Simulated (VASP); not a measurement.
Here is a VASP 6.6.1 calculation.

File INCAR:

```
SYSTEM = Zn3SbP
ALGO = Normal ; EDIFF = 1E-6
ENCUT = 500 ; GGA = PE
GGA_COMPAT = .False. ; ISIF = 2
ISMEAR = 0 ; LASPH = .True.
LCHARG = .False. ; LREAL = .False.
LWAVE = .False. ; NBANDS = 31
NELM = 120 ; PREC = Accurate
SIGMA = 0.05
```

Contents of KPOINTS:

```
k-points
0
Gamma
  4 4 4
  0 0 0
```

File POSCAR:

```
Zn3SbP
1.0
    5.2311670563      0.0000000000      0.0000000000
    0.0000000000      5.2311670563      0.0000000000
    0.0000000000      0.0000000000      5.2311670563
P Sb Zn
1 1 3
Direct
    0.0000000000      0.0000000000      0.0000000000
    0.5000000000      0.5000000000      0.5000000000
    0.5000000000      0.5000000000      0.0000000000
    0.5000000000      0.0000000000      0.5000000000
    0.0000000000      0.5000000000      0.5000000000
```

Potentials or basis: VASP PAW PBE potentials, release 64 (P, Sb, Zn).

Run with:

```console
$ cat potpaw_PBE.64/P/POTCAR potpaw_PBE.64/Sb/POTCAR potpaw_PBE.64/Zn/POTCAR > POTCAR
$ mpirun -np 1 vasp_std > vasp.out
```

Task: Estimate the pressure.

Result: -2.2 GPa.

Task: What does it give for the band gap on the k mesh?

Result: Zero (bands 23 and 24 overlap by 0.23 eV).

Caveat: semilocal functionals underestimate gaps, and a narrow one can read as zero; spin-orbit coupling is left out, which moves the levels of the heavy elements.

Time and hardware: the PBE single point behind this (5 atoms in its input) took 82 s (wall time) on one MPI rank of Intel Xeon 8481C. The host was shared, so the time is rough.
